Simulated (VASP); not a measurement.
Here is a VASP 6.6.1 calculation.

The input INCAR:

```
  PREC = Accurate
  ENCUT = 400
  EDIFF = 1E-6
  ISMEAR = 0
  SIGMA = 0.04
  LREAL = False
  LASPH = True
  NELM = 120
  ALGO = Normal
  ISIF = 2
  LWAVE = False
  LCHARG = False
  LDIPOL = True
  IDIPOL = 3
  DIPOL = 0.5 0.5 0.358
  GGA = PE
  IVDW = 13
  NBANDS = 18
  GGA_COMPAT = False
  NELMDL = -8
```

KPOINTS

```
Automatic mesh
0
Gamma
  12 12 1
```

Contents of POSCAR:

```
TaS2
1.0
    3.3063608228      0.0000000000      0.0000000000
   -1.6531804114      2.8633924666      0.0000000000
    0.0000000000      0.0000000000     25.9200000000
S Ta
2 1
Direct
    0.6666666667      0.3333333333      0.2974831545
    0.6666666667      0.3333333333      0.4184831998
    0.3333333333      0.6666666667      0.3580168822
```

Potentials or basis: VASP PAW PBE potentials, release 64 (S, Ta_pv).

Launch:

```bash
$ cat potpaw_PBE.64/S/POTCAR potpaw_PBE.64/Ta_pv/POTCAR > POTCAR
$ mpirun -np 1 vasp_std > vasp.out
```

(1) Estimate the largest force.

(2) What does it give for the band gap on the k mesh?

(3) Predict the dispersion energy per atom.

Results:

(1) 0.026 eV/Å.

(2) zero (an odd number of electrons rules out a gap without spin polarisation).

(3) -0.243 eV.

Caveat: spin-orbit coupling is left out, which moves the levels of the heavy elements; an odd number of electrons without spin polarisation forces a metal; a magnetic or distorted state may lie lower.

Timing: the PBE+D4 single point behind this (3 atoms in its input) needed 3.4 min of wall time on one MPI rank of Intel Xeon (Emerald Rapids). The host was shared, so the time is rough.
